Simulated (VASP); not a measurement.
# FeB4 (Pnnm) in VASP: a series of runs

FeB4 is run at these levels: LDA; tasks: single point.

Everything below comes from runs of VASP 6.6.1. Logs are shortened: lines on timing, memory, paths and dates and some standing lists are left out, and cuts for length are marked.

### Step 1. The cell of the first run

The structure is orthorhombic, space group Pnnm (No. 58). The conventional cell has a = 4.431 Å, b = 5.221 Å, c = 2.965 Å, α = 90.00°, β = 90.00°, γ = 90.00°. Within 2.6 Å of Fe (site symmetry 2/m) lie 12 B at 1.97 to 2.21 Å. B (site symmetry m) has 4 B at 1.69 to 1.85 Å and 3 Fe at 1.97 to 2.09 Å within 2.2 Å. Within 2.3 Å of B (site symmetry m) lie 5 B at 1.69 to 1.95 Å and 3 Fe at 2.08 to 2.21 Å.

### Step 2. Single point, LDA

Contents of INCAR:

```
  ALGO = Normal
  EDIFF = 1E-6
  ENCUT = 690
  GGA = CA
  GGA_COMPAT = False
  ISIF = 2
  ISMEAR = 0
  LASPH = True
  LCHARG = False
  LREAL = False
  LWAVE = False
  NBANDS = 39
  NELM = 120
  PREC = Accurate
  SIGMA = 0.1
```

Contents of KPOINTS:

```
k-points
0
Gamma
  8 8 12
```

Contents of POSCAR:

```
FeB4
1.0
    4.4308716790      0.0000000000      0.0000000000
    0.0000000000      5.2210312399      0.0000000000
    0.0000000000      0.0000000000      2.9652170551
Fe B
2 8
Direct
    0.0000000000      0.0000000000      0.0000000000
    0.5000000000      0.5000000000      0.5000000000
    0.2502568012      0.3125978090      0.0000000000
    0.7497431988      0.6874021910      0.0000000000
    0.7502568012      0.1874021910      0.5000000000
    0.2497431988      0.8125978090      0.5000000000
    0.3384512850      0.1264317943      0.5000000000
    0.6615487150      0.8735682057      0.5000000000
    0.8384512850      0.3735682057      0.0000000000
    0.1615487150      0.6264317943      0.0000000000
```

Potentials or basis: VASP PAW LDA potentials, release 64 (Fe_sv, B).

On the command line:

```console
cat potpaw_LDA.64/Fe_sv/POTCAR potpaw_LDA.64/B/POTCAR > POTCAR
mpirun -np 1 vasp_std > vasp.out
```

OUTCAR:

```text
EDIFF = 1E-6
   ENCUT = 690
   GGA = CA
   ISIF = 2
   ISMEAR = 0
   LASPH = True
   LREAL = False
   NELM = 120
   PREC = Accurate

 ion  position               nearest neighbor table
   1  0.000  0.000  0.000-   3 1.97   4 1.97   9 2.08  10 2.08   5 2.09   6 2.09   5 2.09   6 2.09
                             7 2.21   8 2.21   7 2.21   8 2.21
   2  0.500  0.500  0.500-   5 1.97   6 1.97   7 2.08   8 2.08   3 2.09   4 2.09   3 2.09   4 2.09
                             9 2.21  10 2.21   9 2.21  10 2.21
   3  0.250  0.313  0.000-  10 1.69   7 1.82   7 1.82   9 1.85   1 1.97   2 2.09   2 2.09
   4  0.750  0.687  0.000-   9 1.69   8 1.82   8 1.82  10 1.85   1 1.97   2 2.09   2 2.09
   5  0.750  0.187  0.500-   8 1.69   9 1.82   9 1.82   7 1.85   2 1.97   1 2.09   1 2.09
   6  0.250  0.813  0.500-   7 1.69  10 1.82  10 1.82   8 1.85   2 1.97   1 2.09   1 2.09
   7  0.338  0.126  0.500-   6 1.69   3 1.82   3 1.82   5 1.85   8 1.95   2 2.08   1 2.21   1 2.21

   8  0.662  0.874  0.500-   5 1.69   4 1.82   4 1.82   6 1.85   7 1.95   2 2.08   1 2.21   1 2.21

   9  0.838  0.374  0.000-   4 1.69   5 1.82   5 1.82   3 1.85  10 1.95   1 2.08   2 2.21   2 2.21

  10  0.162  0.626  0.000-   3 1.69   6 1.82   6 1.82   4 1.85   9 1.95   1 2.08   2 2.21   2 2.21

  LATTYP: Found a simple orthorhombic cell.
 ALAT       =     2.9652170551
 B/A-ratio  =     1.4942824072
 C/A-ratio  =     1.7607585357

  Lattice vectors:

 A1 = (   0.0000000000,   0.0000000000,   2.9652170551)
 A2 = (   4.4308716790,   0.0000000000,   0.0000000000)
 A3 = (   0.0000000000,   5.2210312399,   0.0000000000)

Analysis of symmetry for initial positions (statically):
=====================================================================
 Subroutine PRICEL returns:
 Original cell was already a primitive cell.

 Routine SETGRP: Setting up the symmetry group for a
 simple orthorhombic supercell.

 Subroutine GETGRP returns: Found  8 space group operations
 (whereof  4 operations were pure point group operations)
 out of a pool of  8 trial point group operations.

The static configuration has the point symmetry C_2h.
 The point group associated with its full space group is D_2h.

Analysis of symmetry for dynamics (positions and initial velocities):
=====================================================================
 Subroutine PRICEL returns:
 Original cell was already a primitive cell.

 Routine SETGRP: Setting up the symmetry group for a
 simple orthorhombic supercell.

 Subroutine GETGRP returns: Found  8 space group operations
 (whereof  4 operations were pure point group operations)
 out of a pool of  8 trial point group operations.

The dynamic configuration has the point symmetry C_2h.
 The point group associated with its full space group is D_2h.

 Subroutine INISYM returns: Found  8 space group operations
 (whereof  4 operations are pure point group operations),
 and found     1 'primitive' translations

----------------------------------------------------------------------------------------

                                     Primitive cell

  volume of cell :      68.5965

  direct lattice vectors                    reciprocal lattice vectors
     4.430871679  0.000000000  0.000000000     0.225689226  0.000000000  0.000000000
     0.000000000  5.221031240  0.000000000     0.000000000  0.191533043  0.000000000
     0.000000000  0.000000000  2.965217055     0.000000000  0.000000000  0.337243440

  length of vectors
     4.430871679  5.221031240  2.965217055     0.225689226  0.191533043  0.337243440

  position of ions in fractional coordinates (direct lattice)
     0.000000000  0.000000000  0.000000000
     0.500000000  0.500000000  0.500000000
     0.250256801  0.312597809  0.000000000
     0.749743199  0.687402191  0.000000000
     0.750256801  0.187402191  0.500000000
     0.249743199  0.812597809  0.500000000
     0.338451285  0.126431794  0.500000000
     0.661548715  0.873568206  0.500000000
     0.838451285  0.373568206  0.000000000
     0.161548715  0.626431794  0.000000000

  ion indices of the primitive-cell ions
   primitive index   ion index
                 1           1
                 2           2
                 3           3
                 4           4
                 5           5
                 6           6
                 7           7
                 8           8
                 9           9
                10          10

----------------------------------------------------------------------------------------

 KPOINTS: k-points

Automatic generation of k-mesh.
 Grid dimensions read from file:
 generate k-points for:    8    8   12

 Generating k-lattice:

  Cartesian coordinates                     Fractional coordinates (reciprocal lattice)
     0.028211153  0.000000000  0.000000000     0.125000000  0.000000000  0.000000000
     0.000000000  0.023941630  0.000000000     0.000000000  0.125000000  0.000000000
     0.000000000  0.000000000  0.028103620     0.000000000  0.000000000  0.083333333

  Length of vectors
     0.028211153  0.023941630  0.028103620

  Shift w.r.t. Gamma in fractional coordinates (k-lattice)
     0.000000000  0.000000000  0.000000000

 Subroutine IBZKPT returns following result:
 ===========================================

 Found    175 irreducible k-points:

 Following reciprocal coordinates:
            Coordinates               Weight
  0.000000  0.000000  0.000000      1.000000
  0.125000  0.000000  0.000000      2.000000
  0.250000  0.000000  0.000000      2.000000
  0.375000  0.000000  0.000000      2.000000
  0.500000  0.000000  0.000000      1.000000
  0.000000  0.125000  0.000000      2.000000
[... 16 lines left out ...]
  0.250000  0.500000  0.000000      2.000000
  0.375000  0.500000  0.000000      2.000000
 [... further k-points ...]
   k-points           NKPTS =    175   k-points in BZ     NKDIM =    175   number of bands    NBANDS=     39
   number of dos      NEDOS =    301   number of ions     NIONS =     10
   total plane-waves  NPLWV =  53760
   dimension x,y,z NGX =    40 NGY =   48 NGZ =   28
   dimension x,y,z NGXF=    80 NGYF=   96 NGZF=   56
   ions per type =               2   8
   NGX,Y,Z   is equivalent  to a cutoff of  15.01, 15.28, 15.70 a.u.
   NGXF,Y,Z  is equivalent  to a cutoff of  30.02, 30.57, 31.40 a.u.
 SYSTEM =  unknown system
   PREC   = accura    normal or accurate (medium, high low for compatibility)
   ISTART =      0    job   : 0-new  1-cont  2-samecut
   ICHARG =      2    charge: 1-file 2-atom 10-const
   ISPIN  =      1    spin polarized calculation?
   LNONCOLLINEAR =      F non collinear calculations
   LSORBIT =      F    spin-orbit coupling
   LASPH  =      T    aspherical Exc in radial PAW
   ENCUT  =  690.0 eV  50.71 Ry    7.12 a.u.   9.49 11.18  6.35*2*pi/ulx,y,z
   NELM   =    120;   NELMIN=  2; NELMDL= -5     # of ELM steps
   EDIFF  = 0.1E-05   stopping-criterion for ELM
   LREAL  =      F    real-space projection
   EDIFFG = 0.1E-04   stopping-criterion for IOM
   NSW    =      0    number of steps for IOM
   IBRION =     -1    ionic relax: 0-MD 1-quasi-New 2-CG
   NFREE  =      0    steps in history (QN), initial steepest desc. (CG)
   ISIF   =      2    stress and relaxation
   ISYM   =      2    0-nonsym 1-usesym 2-fastsym
   POTIM  = 0.5000    time-step for ionic-motion
   TEBEG  =    0.0;   TEEND  =   0.0 temperature during run
   PSTRESS=    0.0 pullay stress
   NELECT =      56.0000    total number of electrons
   NUPDOWN=      -1.0000    fix difference up-down
   EMIN   =  10.00;   EMAX   =-10.00  energy-range for DOS
   EFERMI =   0.00;   METHOD = LEGACY
   ISMEAR =     0;   SIGMA  =   0.10  broadening in eV -4-tet -1-fermi 0-gaus
   EFERMI_NEDOS =   21; number of points for ismear=-14 and -15
   IALGO  =     38    algorithm
   IMIX   =      4    mixing-type and parameters
     AMIX     =   0.40;   BMIX     =  1.00
     AMIX_MAG =   1.60;   BMIX_MAG =  1.00
  volume/ion in A,a.u.               =       6.86        46.29
  Fermi-wavevector in a.u.,A,eV,Ry     =   1.530043  2.891361 31.851652  2.341030
  Thomas-Fermi vector in A             =   2.637580
   LORBIT       =      0    0 simple, 1 ext, 2 COOP (PROOUT), +10 PAW based schemes
   GGA     = CA    functional components
   LHFCALC =     F    Hartree Fock is set to
   AEXX    =    0.0000 exact exchange contribution
   IVDW    =     0    specifies the selected vdW correction
   LEPSILON=     F    determine dielectric tensor
   LRPA    =     F    only Hartree local field effects (RPA)
 non-spin polarized calculation
 Gauss-broadening in eV      SIGMA  =   0.10
  energy-cutoff  :      690.00
  volume of cell :       68.60
 maximum number of plane-waves:      2864
 NGX is ok and might be reduce to    40
   NGX = 19   NGY = 23   NGZ = 13

 number of electron      56.0000007 magnetization

 Free energy of the ion-electron system (eV)
  ---------------------------------------------------
  ext. energy  EPLUGINS =         0.00000000
  ---------------------------------------------------
  free energy    TOTEN  =       -81.02791404 eV

  energy without entropy =      -81.01011461  energy(sigma->0) =      -81.01901433

 E-fermi :  10.7019     XC(G=0): -13.2844

 val. band max:       10.7004494575   @ k =   0.2500   0.0000   0.3333
 cond. band min:      10.7041282508   @ k =   0.2500   0.0000   0.2500
 fundamental gap:      0.0036787933
 Fermi energy:        10.7018834638

 k-point     1 :       0.0000    0.0000    0.0000
  band No.  band energies     occupation
      1     -76.1337      2.00000
      2     -76.1335      2.00000
      3     -43.0775      2.00000
      4     -43.0722      2.00000
      5     -42.8058      2.00000
      6     -42.8025      2.00000
[... 31 lines left out ...]
     38      17.2395      0.00000
     39      17.8073      0.00000
[... 964 lines left out ...]
     38      17.2577      0.00000
     39      18.6138      0.00000

 [... further k-points ...]

------------------------ aborting loop because EDIFF is reached ----------------------------------------

  FORCE on cell =-STRESS in cart. coord.  units (eV):
  Direction    XX          YY          ZZ          XY          YZ          ZX
  --------------------------------------------------------------------------------------
  -------------------------------------------------------------------------------------
  Total       -0.0589393     -0.0431423     -0.0366726      0.0000000      0.0000000      0.0000000
  in kB       -1.3766196     -1.0076553     -0.8565450      0.0000000      0.0000000      0.0000000
  external PRESSURE =      -1.0802733 kB  Pullay stress =       0.0000000 kB

 VOLUME and BASIS-vectors are now :
 -----------------------------------------------------------------------------
  energy-cutoff  :      690.00
  volume of cell :       68.60
      direct lattice vectors                 reciprocal lattice vectors
     4.430871679  0.000000000  0.000000000     0.225689226  0.000000000  0.000000000
     0.000000000  5.221031240  0.000000000     0.000000000  0.191533043  0.000000000
     0.000000000  0.000000000  2.965217055     0.000000000  0.000000000  0.337243440

 POSITION                                       TOTAL-FORCE (eV/Angst)
 -----------------------------------------------------------------------------------
      0.00000      0.00000      0.00000         0.000000      0.000000      0.000000
      2.21544      2.61052      1.48261         0.000000      0.000000      0.000000
      1.10886      1.63208      0.00000         0.005217      0.000357      0.000000
      3.32202      3.58895      0.00000        -0.005217     -0.000357      0.000000
      3.32429      0.97843      1.48261         0.005217     -0.000357      0.000000
      1.10658      4.24260      1.48261        -0.005217      0.000357      0.000000
      1.49963      0.66010      1.48261        -0.006723     -0.000286      0.000000
      2.93124      4.56093      1.48261         0.006723      0.000286      0.000000
      3.71507      1.95041      0.00000        -0.006723      0.000286     -0.000000
      0.71580      3.27062      0.00000         0.006723     -0.000286      0.000000
 -----------------------------------------------------------------------------------
    total drift:                                0.000000      0.000000     -0.000000

  FREE ENERGIE OF THE ION-ELECTRON SYSTEM (eV)
  ---------------------------------------------------
  free  energy   TOTEN  =       -81.0279140395 eV

  energy  without entropy=      -81.0101146129  energy(sigma->0) =      -81.01901433
```

Run time: 8.5 min. Hardware: 1 thread of Intel Xeon Platinum 8488C (Sapphire Rapids), shared host; peak memory 0.58 GiB.

What came out:

| Property | Result |
| --- | --- |
| Free energy | -81.0279 eV |
| Pressure | -0.1 GPa |
| Largest force | 0.007 eV/Å |
| Band gap on the k mesh | zero (bands 28 and 29 overlap by 0.82 eV) |

Forces on the atoms (eV/Å):
```
Fe   0.000  0.000  0.000
Fe   0.000  0.000  0.000
B    0.005  0.000  0.000
B   -0.005  0.000  0.000
B    0.005  0.000  0.000
B   -0.005  0.000  0.000
B   -0.007  0.000  0.000
B    0.007  0.000  0.000
B   -0.007  0.000  0.000
B    0.007  0.000  0.000
```

Caveat: the run has no spin polarisation. Spin polarisation is off, so any magnetic state and its effect on volume and gap are missing.

### Step 3. Single point, LDA

Contents of INCAR:

```
SYSTEM = FeB4
ALGO = Normal ; EDIFF = 1E-6
ENCUT = 690 ; GGA = CA
GGA_COMPAT = .FALSE. ; ISIF = 2
ISMEAR = 0 ; LASPH = .TRUE.
LCHARG = .FALSE. ; LREAL = .FALSE.
LWAVE = .FALSE. ; NBANDS = 39
NELM = 120 ; PREC = Accurate
SIGMA = 0.1
```

Contents of KPOINTS:

```
k-points
0
G
  4 4 6
  0 0 0
```

Contents of POSCAR:

```
FeB4
1.0
    4.4288852116      0.0000000000      0.0000000000
    0.0000000000      5.2275999994      0.0000000000
    0.0000000000      0.0000000000      2.9632279173
Fe B
2 8
Direct
    0.0000000000      0.0000000000      0.0000000000
    0.5000000000      0.5000000000      0.5000000000
    0.2495647461      0.3122390747      0.0000000000
    0.7504352539      0.6877609253      0.0000000000
    0.7495647461      0.1877609253      0.5000000000
    0.2504352539      0.8122390747      0.5000000000
    0.3371169207      0.1261542228      0.5000000000
    0.6628830793      0.8738457772      0.5000000000
    0.8371169207      0.3738457772      0.0000000000
    0.1628830793      0.6261542228      0.0000000000
```

Potentials or basis: VASP PAW LDA potentials, release 64 (Fe_sv, B).

On the command line:

```console
cat potpaw_LDA.64/Fe_sv/POTCAR potpaw_LDA.64/B/POTCAR > POTCAR
mpirun -np 1 vasp_std > vasp.out
```

It took 84 s on 1 thread of Intel Xeon 6975P-C (Granite Rapids), shared host; peak memory 0.25 GiB.

It converged, with:

| Property | Result |
| --- | --- |
| Free energy | -81.0418 eV |
| Pressure | -0.2 GPa |
| Largest force | 0.034 eV/Å |
| Band gap on the k mesh | zero (bands 28 and 29 overlap by 0.79 eV) |

Forces in eV/Å, atoms in the order of the input:
```
Fe   0.000  0.000  0.000
Fe   0.000  0.000  0.000
B   -0.009  0.019  0.000
B    0.009 -0.019  0.000
B   -0.009 -0.019  0.000
B    0.009  0.019  0.000
B    0.023 -0.024  0.000
B   -0.023  0.024  0.000
B    0.023  0.024  0.000
B   -0.023 -0.024  0.000
```

Stress tensor (GPa, compression positive):
```
-0.44  0.00  0.00
 0.00 -0.17  0.00
 0.00  0.00  0.10
```

Levels at points of the mesh, in eV from the Fermi level:
```tsv
k point	band 25	band 26	band 27	band 28	band 29	band 30	band 31	band 32
(0.00, 0.00, 0.00)	-2.11	-2.06	-1.20	0.04	0.95	1.38	2.32	2.83
(0.50, 0.00, 0.00)	-1.91	-1.91	-0.24	-0.24	0.39	0.39	1.91	1.91
(0.00, 0.50, 0.00)	-1.80	-1.80	-0.63	-0.63	0.28	0.28	2.22	2.22
(0.50, 0.50, 0.00)	-2.22	-2.22	-1.69	-1.69	0.46	0.46	1.69	1.69
(0.00, 0.00, 0.50)	-2.28	-2.28	-0.77	-0.77	0.24	0.24	0.70	0.70
(0.50, 0.00, 0.50)	-2.11	-2.11	-0.73	-0.73	0.82	0.82	0.98	0.98
(0.00, 0.50, 0.50)	-3.17	-3.17	-0.77	-0.77	0.38	0.38	1.42	1.42
(0.50, 0.50, 0.50)	-2.56	-2.56	-0.80	-0.80	-0.43	-0.43	2.85	2.85
```

Caveat: the run has no spin polarisation. Spin polarisation is off, so any magnetic state and its effect on volume and gap are missing.

### Step 4. Single point, LDA

This run uses another cell than the first one, of 7.28 Å³/atom.

Contents of INCAR:

```
ALGO = Normal
EDIFF = 1E-6
ENCUT = 690
GGA = CA
GGA_COMPAT = False
ISIF = 2
ISMEAR = 0
LASPH = True
LCHARG = True
LELF = True
LREAL = False
LVHAR = True
LWAVE = False
NBANDS = 39
NELM = 120
PREC = Accurate
SIGMA = 0.1
```

Contents of KPOINTS:

```
k-points
0
Gamma
  4 4 6
```

Contents of POSCAR:

```
FeB4
1.0
    4.5786000000      0.0000000000      0.0000000000
    0.0000000000      5.2981000000      0.0000000000
    0.0000000000      0.0000000000      2.9991000000
Fe B
2 8
Direct
    0.0000000000      0.0000000000      0.0000000000
    0.5000000000      0.5000000000      0.5000000000
    0.2487000000      0.3123000000      0.0000000000
    0.7513000000      0.6877000000      0.0000000000
    0.7487000000      0.1877000000      0.5000000000
    0.2513000000      0.8123000000      0.5000000000
    0.3411000000      0.1263000000      0.5000000000
    0.6589000000      0.8737000000      0.5000000000
    0.8411000000      0.3737000000      0.0000000000
    0.1589000000      0.6263000000      0.0000000000
```

On the command line:

```console
cat potpaw_LDA.64/Fe_sv/POTCAR potpaw_LDA.64/B/POTCAR > POTCAR
mpirun -np 1 vasp_std > vasp.out
```

Run time: 3.5 min. Hardware: 1 thread of AMD EPYC 7R13 (Zen 3), shared host; peak memory 0.22 GiB.

It converged, with:

```
Free energy            : -80.8178 eV
Pressure               : -16.1 GPa
Largest force          : 0.073 eV/Å
Band gap on the k mesh : zero (bands 28 and 29 overlap by 0.86 eV)
```

Forces on the atoms (eV/Å):
```
Fe   0.000  0.000  0.000
Fe   0.000  0.000  0.000
B   -0.005  0.049  0.000
B    0.005 -0.049  0.000
B   -0.005 -0.049  0.000
B    0.005  0.049  0.000
B   -0.057  0.046  0.000
B    0.057 -0.046  0.000
B   -0.057 -0.046  0.000
B    0.057  0.046  0.000
```

Stress tensor (GPa, compression positive):
```
-17.52   0.00   0.00
  0.00 -17.87   0.00
  0.00   0.00 -12.81
```

Levels at points of the mesh, in eV from the Fermi level:
```tsv
k point	band 26	band 27	band 28	band 29	band 30	band 31
(0.00, 0.00, 0.00)	-1.83	-1.15	0.22	1.04	1.19	2.27
(0.50, 0.00, 0.00)	-1.82	-0.15	-0.15	0.32	0.32	1.92
(0.00, 0.50, 0.00)	-1.72	-0.48	-0.48	0.24	0.24	2.13
(0.50, 0.50, 0.00)	-1.97	-1.42	-1.42	0.41	0.41	1.61
(0.00, 0.00, 0.50)	-2.07	-0.61	-0.61	0.22	0.22	0.55
(0.50, 0.00, 0.50)	-1.97	-0.57	-0.57	0.64	0.64	0.93
(0.00, 0.50, 0.50)	-2.87	-0.61	-0.61	0.32	0.32	1.20
(0.50, 0.50, 0.50)	-2.32	-0.64	-0.64	-0.42	-0.42	2.57
```

Caveat: the stress differs along the axes, from -18 to -13 GPa; the run has no spin polarisation. Spin polarisation is off, so any magnetic state and its effect on volume and gap are missing.

### Step 5. The runs side by side

```csv
cell,k mesh,gap on the mesh (eV),pressure (GPa),largest force (eV/Å)
"a = 4.431, b = 5.221, c = 2.965 Å, 10 atoms, atomic positions A",8 × 8 × 12,none,-0.1,0.01
"a = 4.429, b = 5.228, c = 2.963 Å, 10 atoms, atomic positions B",4 × 4 × 6,none,-0.2,0.03
"a = 4.579, b = 5.298, c = 2.999 Å, 10 atoms, atomic positions C",4 × 4 × 6,none,-16.1,0.07
```

Alike in all rows: task single point; level LDA; potentials or basis VASP PAW LDA potentials, release 64 (Fe_sv, B); no spin polarisation; cutoff (eV) 690; smearing gaussian 0.1 eV.

Caveats: the run has no spin polarisation; the stress differs along the axes, from -18 to -13 GPa (at least some runs).

Total energies depend on the potentials used, so only differences within one code and one set of settings carry meaning.

The gap in the log of VASP goes by the Fermi energy; the results here count the filled bands.